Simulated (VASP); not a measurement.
Input of a VASP 6.6.1 run:

Contents of INCAR:

```
SYSTEM = BN
ALGO = Normal
EDIFF = 1E-6
ENCUT = 600
GGA = PS
GGA_COMPAT = .FALSE.
ISIF = 2
ISMEAR = 0
IVDW = 12
LASPH = .TRUE.
LCHARG = .TRUE.
LELF = .TRUE.
LREAL = .FALSE.
LVHAR = .TRUE.
LWAVE = .FALSE.
NBANDS = 16
NELM = 120
PREC = Accurate
SIGMA = 0.01
```

File KPOINTS:

```
k-points
0
G
  12 12 4
  0 0 0
```

File POSCAR:

```
BN
1.0
    2.4984497714      0.0000000000      0.0000000000
   -1.2492248857      2.1637209721      0.0000000000
    0.0000000000      0.0000000000      6.2478362865
B N
2 2
Direct
    0.3333333333      0.6666666667      0.0000000000
    0.6666666667      0.3333333333      0.5000000000
    0.6666666667      0.3333333333      0.0000000000
    0.3333333333      0.6666666667      0.5000000000
```

Potentials or basis: VASP PAW PBE potentials, release 64 (B, N).

Launch:

```console
$ cat potpaw_PBE.64/B/POTCAR potpaw_PBE.64/N/POTCAR > POTCAR
$ mpirun -np 1 vasp_std > vasp.out
```

(1) Predict the pressure.

(2) Predict the band gap on the k mesh.

(3) What does it give for the dispersion energy per atom?

Results:

(1) 1.1 GPa.

(2) 4.04 eV (least direct gap 4.39 eV).

(3) -0.108 eV.

Caveat: the PAW data sets were made with another functional, which shifts forces and pressure a little.

Time and hardware: the PBEsol+D3(BJ) single point behind this (4 atoms in its input) took 28 s on one MPI rank of Intel Xeon 8481C. The host was shared, so the time is rough.
